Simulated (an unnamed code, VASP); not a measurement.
**One calculation of LiPS3, two programs**

```
Li P S
1.0
     4.08982    0.00000    0.00000
    -2.04491    3.54189    0.00000
     0.00000    0.00000   14.06354
Li P S
2 2 6
Direct
  0.00000 0.00000 0.00000
  0.00000 0.00000 0.50000
  0.33333 0.66667 0.25000
  0.66667 0.33333 0.75000
  0.66667 0.33333 0.91422
  0.33333 0.66667 0.41422
  0.33333 0.66667 0.08578
  0.66667 0.33333 0.58578
  0.00000 0.00000 0.75000
  0.00000 0.00000 0.25000
```

Change from the starting cell: species swapped into the YTiO3 type (P6_3/mmc, No. 194).

Alike in both runs: task relaxation of cell and atoms; functional PBE; k mesh 3 × 3 × 1; occupations gaussian, width 0.15 eV; no spin polarisation.

```csv
,VASP,unnamed code
version,VASP 6.6.1,unnamed code
potentials or method,"VASP PAW PBE potentials, release 64 (Li_sv, P, S), cutoff 750 eV","scalar-relativistic, plane waves, PAW"
valence electrons in the cell,52,52
```

```csv
,VASP,unnamed code,unnamed code less VASP
"gap on the k mesh at the Fermi level, each at its own relaxed structure (eV)",none,none,-
relaxed volume (Å³/atom),19.16,19.04,-0.125
relaxed cell length with the largest relative difference (Å),4.092,4.079,-0.0135
```

A gap of «none» marks a metal or a gap that the smearing closes.

The k mesh is coarse, so the values compare programs but aren't converged.

Time and hardware:

- unnamed code: 10 s of wall time on 1 thread of an Arm Neoverse V2, started by `dft run input.yaml --threads 1 --pin off --max-ram 2560MiB --backend cpu --events-out ev --progress --plain --runs-dir out`.

Each run was timed once on a shared host, so it is rough. The unnamed code's time covers its whole relaxation, of 5 steps. The unnamed code was a development build. These times show the scale of the cost.
